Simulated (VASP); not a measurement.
# SiSeS: single point with r2SCAN

SiSeS, a slab with vacuum:

```
Si S Se
1.0
     3.39239    0.00000    0.00000
    -1.69620    2.93790    0.00000
     0.00000    0.00000   29.17166
Si S Se
1 1 1
Direct
  0.00000 0.00000 0.31020
  0.33333 0.66667 0.35447
  0.66667 0.33333 0.26089
```

- Program: VASP 6.6.1
- Task: single point
- Functional: r2SCAN
- Potentials or basis: VASP PAW PBE potentials, release 64 (Si, S, Se)
- Cutoff: 520 eV
- k mesh: 12 × 12 × 1
- Occupations: fermi-dirac, width 0.02 eV
- Spin: no spin polarisation

```yaml
Largest_force: 0.025 eV/Å
Band_gap_on_the_k_mesh: 1.06 eV (least direct gap 1.81 eV)
```

Forces on the atoms (eV/Å):
```
Si   0.000  0.000  0.025
S    0.000  0.000 -0.015
Se   0.000  0.000 -0.010
```

Levels at points of the mesh, in eV from the valence-band top:
| k point | band 4 | band 5 | band 6 | band 7 | band 8 | band 9 | band 10 | band 11 | band 12 | band 13 |
| --- | --- | --- | --- | --- | --- | --- | --- | --- | --- | --- |
| (0.00, 0.00, 0.00) | -1.49 | -1.26 | -1.26 | -0.05 | -0.05 | 3.30 | 4.52 | 4.97 | 4.97 | 5.88 |
| (0.50, 0.00, 0.00) | -6.08 | -3.41 | -2.96 | -1.31 | -0.74 | 1.06 | 4.93 | 5.58 | 6.54 | 6.85 |

It took 3.6 min on 1 thread of Intel(R) Xeon(R) 6975P-C (Granite Rapids), with other jobs on the host, peak memory 0.51 GiB.

Caveat: the PAW data sets were made with another functional, which shifts forces and pressure a little.
